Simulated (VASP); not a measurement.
The system is PbS.

```xyz
2
Lattice="0.0000 2.9657 2.9657 2.9657 0.0000 2.9657 2.9657 2.9657 0.0000" Properties=species:S:1:pos:R:3 pbc="T T T"
Pb    0.0000    0.0000    0.0000
S     2.9657    2.9657    2.9657
```

- Program: VASP 6.6.1
- Task: relaxation of cell and atoms
- Functional: PBE
- Potentials or basis: VASP PAW PBE potentials, release 64 (Pb_d, S)
- Cutoff: 500 eV
- k mesh: 10 × 10 × 10
- Occupations: gaussian, width 0.02 eV
- Spin: no spin polarisation

At the start: pressure 2.2 GPa; volume 26.09 Å³/atom.

Question: How do energy, volume and symmetry change on relaxing?

Answer: Over 3 steps the energy falls by 6.6 meV/atom and the volume is 27.09 Å³/atom (+3.8 %); space group Fm-3m (No. 225, to 0.1 Å) before and after.

The path:
```csv
step,energy change (eV),largest force (eV/Å),pressure (GPa),volume (Å³)
1,0.0000,0.0000,2.17,52.17
2,-0.0116,0.0000,-0.66,54.88
3,-0.0131,0.0000,0.01,54.17
```

Final structure:
```
Pb S
1.0
     0.00000    3.00324    3.00324
     3.00324    0.00000    3.00324
     3.00324    3.00324    0.00000
Pb S
1 1
Direct
  0.00000 0.00000 0.00000
  0.50000 0.50000 0.50000
```

The PBE cell relaxation behind this (2 atoms in its input) needed 2.1 min of wall time on one MPI rank of Intel Xeon 8481C. Command: `mpirun -np 1 vasp_std > vasp.out`. The host was shared, so the time is rough.
